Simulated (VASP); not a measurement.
# GaAs (gw) (Imm2) in VASP: notebook

The runs below take GaAs (gw) through single point, with PBEsol.

Everything below comes from runs of VASP 6.6.1. Logs are shortened: lines on timing, memory, paths and dates and some standing lists are left out, and cuts for length are marked.

**1. The cell of the first run**

The structure is orthorhombic, space group Imm2 (No. 44). Conventional cell: a = 3.962 Å, b = 4.003 Å, c = 5.684 Å, α = 90.00°, β = 90.00°, γ = 90.00°. Within 3.2 Å of Ga (site symmetry mm2) lie 4 As at 2.44 to 2.45 Å. Within 3.2 Å of As (site symmetry mm2) lie 4 Ga at 2.44 to 2.45 Å.

**2. Single point, PBEsol**

Contents of INCAR:

```
  PREC = Accurate
  ENCUT = 500
  EDIFF = 1E-6
  ISMEAR = 0
  SIGMA = 0.01
  LREAL = False
  LASPH = True
  NELM = 120
  ALGO = Normal
  ISIF = 2
  LWAVE = False
  LCHARG = False
  GGA = PS
  NBANDS = 16
  GGA_COMPAT = False
```

Contents of KPOINTS:

```
regular mesh
0
Gamma
  4 4 4
```

Contents of POSCAR:

```
GaAs
1.0
   -0.0144416955      2.8158585216      2.8421481567
    2.8158585216     -0.0144416955      2.8421481567
    2.8014168261      2.8014168261      0.0000000000
Ga As
1 1
Direct
   -0.0007236732     -0.0007236732      0.0007236732
    0.2507236732      0.2507236732      0.2492763268
```

Potentials or basis: VASP PAW PBE potentials, release 64 (Ga_d, As).

Launch:

```console
$ cat potpaw_PBE.64/Ga_d/POTCAR potpaw_PBE.64/As/POTCAR > POTCAR
$ mpirun -np 1 vasp_std > vasp.out
```

OUTCAR:

```text
PREC = Accurate
   ENCUT = 500
   EDIFF = 1E-6
   ISMEAR = 0
   LREAL = False
   LASPH = True
   NELM = 120
   ISIF = 2
   GGA = PS

 ion  position               nearest neighbor table
   1  0.999  0.999  0.001-   2 2.44   2 2.44   2 2.45   2 2.45
   2  0.251  0.251  0.249-   1 2.44   1 2.44   1 2.45   1 2.45

  LATTYP: Found a body centered orthorhombic cell.
 ALAT       =     3.9618016693
 B/A-ratio  =     1.0103102797
 C/A-ratio  =     1.4347755864

  Lattice vectors:

 A1 = (   0.0144416955,  -2.8158585216,  -2.8421481567)
 A2 = (  -0.0144416955,   2.8158585216,  -2.8421481567)
 A3 = (   2.8158585216,  -0.0144416955,   2.8421481567)

Analysis of symmetry for initial positions (statically):
=====================================================================
 Subroutine PRICEL returns:
 Original cell was already a primitive cell.

 Routine SETGRP: Setting up the symmetry group for a
 body centered orthorhombic supercell.

 Subroutine GETGRP returns: Found  4 space group operations
 (whereof  4 operations were pure point group operations)
 out of a pool of  8 trial point group operations.

The static configuration has the point symmetry C_2v.

Analysis of symmetry for dynamics (positions and initial velocities):
=====================================================================
 Subroutine PRICEL returns:
 Original cell was already a primitive cell.

 Routine SETGRP: Setting up the symmetry group for a
 body centered orthorhombic supercell.

 Subroutine GETGRP returns: Found  4 space group operations
 (whereof  4 operations were pure point group operations)
 out of a pool of  8 trial point group operations.

The dynamic configuration has the point symmetry C_2v.

 Subroutine INISYM returns: Found  4 space group operations
 (whereof  4 operations are pure point group operations),
 and found     1 'primitive' translations

----------------------------------------------------------------------------------------

                                     Primitive cell

  volume of cell :      45.0699

  direct lattice vectors                    reciprocal lattice vectors
    -0.014441696  2.815858522  2.842148157    -0.176659705  0.176659705  0.175923271
     2.815858522 -0.014441696  2.842148157     0.176659705 -0.176659705  0.175923271
     2.801416826  2.801416826  0.000000000     0.178481115  0.178481115 -0.175923271

  length of vectors
     4.000884142  4.000884142  3.961801669     0.305558995  0.305558995  0.307668676

  position of ions in fractional coordinates (direct lattice)
     0.999276327  0.999276327  0.000723673
     0.250723673  0.250723673  0.249276327

  ion indices of the primitive-cell ions
   primitive index   ion index
                 1           1
                 2           2

----------------------------------------------------------------------------------------

 KPOINTS: regular mesh

Automatic generation of k-mesh.
 Grid dimensions read from file:
 generate k-points for:    4    4    4

 Generating k-lattice:

  Cartesian coordinates                     Fractional coordinates (reciprocal lattice)
    -0.044164926  0.044164926  0.043980818     0.250000000  0.000000000  0.000000000
     0.044164926 -0.044164926  0.043980818     0.000000000  0.250000000  0.000000000
     0.044620279  0.044620279 -0.043980818     0.000000000  0.000000000  0.250000000

  Length of vectors
     0.076389749  0.076389749  0.076917169

  Shift w.r.t. Gamma in fractional coordinates (k-lattice)
     0.000000000  0.000000000  0.000000000

 Subroutine IBZKPT returns following result:
 ===========================================

 Found     18 irreducible k-points:

 Following reciprocal coordinates:
            Coordinates               Weight
  0.000000  0.000000  0.000000      1.000000
  0.250000  0.000000  0.000000      4.000000
  0.500000  0.000000  0.000000      2.000000
  0.250000  0.250000  0.000000      2.000000
  0.500000  0.250000  0.000000      4.000000
 -0.250000  0.250000  0.000000      2.000000
[... 10 lines left out ...]
  0.250000  0.250000  0.500000      2.000000
 -0.250000  0.250000  0.500000      2.000000
   k-points           NKPTS =     18   k-points in BZ     NKDIM =     18   number of bands    NBANDS=     16
   number of dos      NEDOS =    301   number of ions     NIONS =      2
   total plane-waves  NPLWV =  27000
   dimension x,y,z NGX =    30 NGY =   30 NGZ =   30
   dimension x,y,z NGXF=    60 NGYF=   60 NGZF=   60
   ions per type =               1   1
   NGX,Y,Z   is equivalent  to a cutoff of  12.47, 12.47, 12.59 a.u.
   NGXF,Y,Z  is equivalent  to a cutoff of  24.93, 24.93, 25.18 a.u.
 SYSTEM =  unknown system
   PREC   = accura    normal or accurate (medium, high low for compatibility)
   ISTART =      0    job   : 0-new  1-cont  2-samecut
   ICHARG =      2    charge: 1-file 2-atom 10-const
   ISPIN  =      1    spin polarized calculation?
   LNONCOLLINEAR =      F non collinear calculations
   LSORBIT =      F    spin-orbit coupling
   LASPH  =      T    aspherical Exc in radial PAW
   ENCUT  =  500.0 eV  36.75 Ry    6.06 a.u.   7.29  7.29  7.22*2*pi/ulx,y,z
   NELM   =    120;   NELMIN=  2; NELMDL= -5     # of ELM steps
   EDIFF  = 0.1E-05   stopping-criterion for ELM
   LREAL  =      F    real-space projection
   EDIFFG = 0.1E-04   stopping-criterion for IOM
   NSW    =      0    number of steps for IOM
   IBRION =     -1    ionic relax: 0-MD 1-quasi-New 2-CG
   NFREE  =      0    steps in history (QN), initial steepest desc. (CG)
   ISIF   =      2    stress and relaxation
   ISYM   =      2    0-nonsym 1-usesym 2-fastsym
   POTIM  = 0.5000    time-step for ionic-motion
   TEBEG  =    0.0;   TEEND  =   0.0 temperature during run
   PSTRESS=    0.0 pullay stress
   NELECT =      18.0000    total number of electrons
   NUPDOWN=      -1.0000    fix difference up-down
   EMIN   =  10.00;   EMAX   =-10.00  energy-range for DOS
   EFERMI =   0.00;   METHOD = LEGACY
   ISMEAR =     0;   SIGMA  =   0.01  broadening in eV -4-tet -1-fermi 0-gaus
   EFERMI_NEDOS =   21; number of points for ismear=-14 and -15
   IALGO  =     38    algorithm
   IMIX   =      4    mixing-type and parameters
     AMIX     =   0.40;   BMIX     =  1.00
     AMIX_MAG =   1.60;   BMIX_MAG =  1.00
  volume/ion in A,a.u.               =      22.53       152.07
  Fermi-wavevector in a.u.,A,eV,Ry     =   1.205600  2.278254 19.775689  1.453472
  Thomas-Fermi vector in A             =   2.341292
   LORBIT       =      0    0 simple, 1 ext, 2 COOP (PROOUT), +10 PAW based schemes
   GGA     = PS    functional components
   LHFCALC =     F    Hartree Fock is set to
   AEXX    =    0.0000 exact exchange contribution
   IVDW    =     0    specifies the selected vdW correction
   LEPSILON=     F    determine dielectric tensor
   LRPA    =     F    only Hartree local field effects (RPA)
 non-spin polarized calculation
 Gauss-broadening in eV      SIGMA  =   0.01
  energy-cutoff  :      500.00
  volume of cell :       45.07
 maximum number of plane-waves:      1162
 NGX is ok and might be reduce to    30
   NGX = 15   NGY = 15   NGZ = 15

 number of electron      17.9999998 magnetization

 Free energy of the ion-electron system (eV)
  ---------------------------------------------------
  ext. energy  EPLUGINS =         0.00000000
  ---------------------------------------------------
  free energy    TOTEN  =        -8.90367488 eV

  energy without entropy =       -8.90367488  energy(sigma->0) =       -8.90367488

 E-fermi :   4.0199     XC(G=0):  -9.7603

 val. band max:        3.9405046752   @ k =   0.0000   0.0000   0.0000
 cond. band min:       4.3357457292   @ k =   0.0000   0.0000   0.0000
 fundamental gap:      0.3952410540
 Fermi energy:         4.0199021536

 k-point     1 :       0.0000    0.0000    0.0000
  band No.  band energies     occupation
      1     -10.9607      2.00000
      2     -10.9584      2.00000
      3     -10.9581      2.00000
      4     -10.8807      2.00000
      5     -10.8794      2.00000
      6      -8.8948      2.00000
[... 8 lines left out ...]
     15      13.8691      0.00000
     16      14.0559      0.00000

 k-point     2 :       0.2500    0.0000    0.0000
  band No.  band energies     occupation
      1     -11.0015      2.00000
      2     -10.9486      2.00000
      3     -10.9470      2.00000
      4     -10.8805      2.00000
      5     -10.8791      2.00000
      6      -8.2014      2.00000
[... 8 lines left out ...]
     15      12.7769      0.00000
     16      12.8997      0.00000

 k-point     3 :       0.5000    0.0000    0.0000
  band No.  band energies     occupation
      1     -11.0375      2.00000
      2     -10.9404      2.00000
      3     -10.9390      2.00000
      4     -10.8770      2.00000
      5     -10.8756      2.00000
      6      -7.1220      2.00000
[... 8 lines left out ...]
     15      15.6143      0.00000
     16      15.6964      0.00000

 k-point     4 :       0.2500    0.2500    0.0000
  band No.  band energies     occupation
      1     -11.0234      2.00000
      2     -10.9344      2.00000
      3     -10.9339      2.00000
      4     -10.8908      2.00000
      5     -10.8745      2.00000
      6      -7.9667      2.00000
[... 8 lines left out ...]
     15      15.0478      0.00000
     16      15.0798      0.00000
[... 210 lines left out ...]
 k-point    16 :       0.5000    0.0000    0.5000
  band No.  band energies     occupation
      1     -11.0705      2.00000
      2     -10.9097      2.00000
      3     -10.9095      2.00000
      4     -10.9071      2.00000
      5     -10.8664      2.00000
      6      -6.3360      2.00000
[... 8 lines left out ...]
     15      16.9908      0.00000
     16      17.1367      0.00000

 k-point    17 :       0.2500    0.2500    0.5000
  band No.  band energies     occupation
      1     -11.0368      2.00000
      2     -10.9366      2.00000
      3     -10.9326      2.00000
      4     -10.8835      2.00000
      5     -10.8780      2.00000
      6      -7.2083      2.00000
[... 8 lines left out ...]
     15      14.3183      0.00000
     16      16.4495      0.00000

 k-point    18 :      -0.2500    0.2500    0.5000
  band No.  band energies     occupation
      1     -11.0573      2.00000
      2     -10.9281      2.00000
      3     -10.9146      2.00000
      4     -10.8924      2.00000
      5     -10.8748      2.00000
      6      -6.2776      2.00000
[... 8 lines left out ...]
     15      16.1330      0.00000
     16      17.1931      0.00000

------------------------ aborting loop because EDIFF is reached ----------------------------------------

  FORCE on cell =-STRESS in cart. coord.  units (eV):
  Direction    XX          YY          ZZ          XY          YZ          ZX
  --------------------------------------------------------------------------------------
  -------------------------------------------------------------------------------------
  Total        0.2749152      0.2749152      0.1062227      0.1541386      0.0000000      0.0000000
  in kB        9.7728759      9.7728759      3.7760768      5.4794244      0.0000000      0.0000000
  external PRESSURE =       7.7739429 kB  Pullay stress =       0.0000000 kB

 VOLUME and BASIS-vectors are now :
 -----------------------------------------------------------------------------
  energy-cutoff  :      500.00
  volume of cell :       45.07
      direct lattice vectors                 reciprocal lattice vectors
    -0.014441696  2.815858522  2.842148157    -0.176659705  0.176659705  0.175923271
     2.815858522 -0.014441696  2.842148157     0.176659705 -0.176659705  0.175923271
     2.801416826  2.801416826  0.000000000     0.178481115  0.178481115 -0.175923271

 POSITION                                       TOTAL-FORCE (eV/Angst)
 -----------------------------------------------------------------------------------
      2.80142      2.80142      5.68018        -0.000000     -0.000000      0.006410
      1.40071      1.40071      1.42519         0.000000      0.000000     -0.006410
 -----------------------------------------------------------------------------------
    total drift:                                0.000001      0.000001     -0.000178

  FREE ENERGIE OF THE ION-ELECTRON SYSTEM (eV)
  ---------------------------------------------------
  free  energy   TOTEN  =        -8.9036748797 eV

  energy  without entropy=       -8.9036748797  energy(sigma->0) =       -8.90367488
```

Run time: 9.7 s. Hardware: 1 thread of AMD EPYC 9R14 (Zen 4), shared host; peak memory 0.13 GiB.

Results:

* Free energy: -8.9037 eV
* Pressure: 0.8 GPa
* Largest force: 0.006 eV/Å
* Band gap on the k mesh: 0.40 eV, direct

Forces in eV/Å, atoms in the order of the input:
```
Ga   0.000  0.000  0.006
As   0.000  0.000 -0.006
```

Stress tensor (GPa, compression positive):
```
0.98 0.55 0.00
0.55 0.98 0.00
0.00 0.00 0.38
```

Caveat: the k points lie up to 0.48 Å⁻¹ apart; the PAW data sets were made with another functional, which shifts forces and pressure a little. A k mesh can miss the band edges.

**3. Single point, PBEsol**

Contents of INCAR:

```
SYSTEM = GaAs
PREC = Accurate
ENCUT = 500
EDIFF = 1E-6
ISMEAR = 0
SIGMA = 0.01
LREAL = .FALSE.
LASPH = .TRUE.
NELM = 120
ALGO = Normal
ISIF = 2
LWAVE = .FALSE.
LCHARG = .FALSE.
GGA = PS
NBANDS = 16
GGA_COMPAT = .FALSE.
```

Contents of KPOINTS:

```
Automatic mesh
0
G
  4 4 4
  0 0 0
```

POSCAR is that of step 2.

Potentials or basis: VASP PAW PBE potentials, release 64 (Ga_d, As).

Launch:

```console
$ cat potpaw_PBE.64/Ga_d/POTCAR potpaw_PBE.64/As/POTCAR > POTCAR
$ mpirun -np 1 vasp_std > vasp.out
```

It took 10 s on 1 thread of AMD EPYC 9R14 (Zen 4), shared host; peak memory 0.13 GiB.

The run converged. Its results:

```yaml
Free_energy: -8.9037 eV
Pressure: 0.8 GPa
Largest_force: 0.006 eV/Å
Band_gap_on_the_k_mesh: 0.40 eV, direct
```

Forces on the atoms (eV/Å):
```
Ga   0.000  0.000  0.006
As   0.000  0.000 -0.006
```

Stress tensor (GPa, compression positive):
```
0.98 0.55 0.00
0.55 0.98 0.00
0.00 0.00 0.38
```

Levels at points of the mesh, in eV from the valence-band top:
| k point | band 7 | band 8 | band 9 | band 10 | band 11 | band 12 |
| --- | --- | --- | --- | --- | --- | --- |
| (0.00, 0.00, 0.00) | -0.10 | -0.08 | 0.00 | 0.40 | 3.53 | 3.61 |
| (0.50, 0.00, 0.00) | -6.79 | -1.25 | -1.14 | 0.90 | 4.47 | 4.56 |
| (0.50, 0.50, 0.00) | -6.99 | -2.80 | -2.68 | 1.26 | 1.57 | 10.04 |
| (0.00, 0.00, 0.50) | -6.77 | -1.27 | -1.22 | 0.80 | 4.44 | 4.48 |
| (0.50, 0.00, 0.50) | -6.93 | -2.81 | -2.80 | 1.23 | 1.45 | 10.03 |

Caveat: the k points lie up to 0.48 Å⁻¹ apart; the PAW data sets were made with another functional, which shifts forces and pressure a little. A k mesh can miss the band edges.
